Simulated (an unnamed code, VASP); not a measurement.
## ZnCd2Te3 in VASP and in the unnamed code

```
CELL_PARAMETERS angstrom
-2.28239 2.28239 9.76703
2.28239 -2.28239 9.76703
2.28239 2.28239 -9.76703
ATOMIC_POSITIONS crystal
Zn 0.50000 0.50000 0.00000
Cd 0.83734 0.83734 0.00000
Cd 0.16266 0.16266 0.00000
Te 0.57486 0.07486 0.50000
Te 0.25000 0.75000 0.50000
Te 0.92514 0.42514 0.50000
```

Alike in both runs: functional PBE; k mesh 8 × 8 × 8; occupations gaussian, width 0.02 eV; no spin polarisation.

The unnamed code relaxed the structure, and its values are those at the end. VASP's run is a single point on that final structure, the one shown.

|  | VASP | unnamed code |
| --- | --- | --- |
| version | VASP 6.6.1 | unnamed code |
| potentials or method | VASP PAW PBE potentials, release 64 (Zn, Cd, Te), cutoff 520 eV | scalar-relativistic, plane waves, PAW |
| valence electrons in the cell | 54 | 100 |

```csv
,VASP,unnamed code,unnamed code less VASP
gap on the k mesh at the Fermi level (eV),0.66,0.66,+0.002
least direct gap on the mesh (eV),0.66,0.66,+0.002
pressure (GPa),0.1,0.0,-0.10
```

The functional is the same, so the differences come from potentials, cutoffs and numerics. VASP's potentials hold 54 valence electrons a cell and the unnamed code's 100, so a difference there can come from the potentials and not from the codes.

Neither program's run includes spin-orbit coupling.

Run times:

- unnamed code: 7.2 min of wall time on 1 thread of an Intel Xeon at 2.5 GHz (Skylake/Cascade Lake), started by `dft run input.yaml --threads 1 --pin off --max-ram 2560MiB --backend cpu --events-out ev --progress --plain --runs-dir out`.

Each time is that of a single run on a host shared with other jobs, which can slow it. The unnamed code's time covers its whole relaxation, of 3 steps. The unnamed code was a development build. These times show the scale of the cost.
